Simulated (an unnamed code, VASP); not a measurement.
## One calculation of CaSc2, two programs

```
Ca Sc
1.0
     4.18159    0.00000    0.00000
    -2.09080    3.62137    0.00000
     0.00000    0.00000    4.18257
Ca Sc
1 2
Direct
  0.00000 0.00000 0.00000
  0.33333 0.66667 0.50000
  0.66667 0.33333 0.50000
```

Change from the starting cell: species swapped into the NdGa2 type (P6/mmm, No. 191).

Alike in both runs: task single point; functional PBE; k mesh 6 × 6 × 4; occupations gaussian, width 0.1 eV; no spin polarisation.

```csv
,VASP,unnamed code
version,VASP 6.6.1,unnamed code
potentials or method,"VASP PAW PBE potentials, release 64 (Ca_sv, Sc_sv)","scalar-relativistic, plane waves, PAW"
plane-wave cutoff (eV),520,420
valence electrons in the cell,32,32
```

```csv
,VASP,unnamed code,unnamed code less VASP
gap on the k mesh at the Fermi level (eV),none,none,-
pressure (GPa),21.7,21.5,-0.26
"traceless stress, the component that is largest in VASP (GPa)",-13.84,-13.66,+0.188
```

A gap of «none» marks a metal or a gap that the smearing closes.

The k mesh is coarse, so the values compare programs but aren't converged.

Run times:

|  | VASP | unnamed code |
| --- | --- | --- |
| wall time | not given | 3 s |
| run on | 1 core | 1 thread |
| processor | Intel Xeon 8259CL | Arm Neoverse N1 |
| launch command | `mpirun -np 1 vasp_std > vasp.out` | `dft run input.yaml --threads 1 --pin off --max-ram 2048MiB --backend cpu --events-out ev --progress --plain --runs-dir out` |

Each run was timed once on a shared host, so it is rough. A run may also have computed things that aren't shown. The unnamed code was a development build. These times show the scale of the cost.
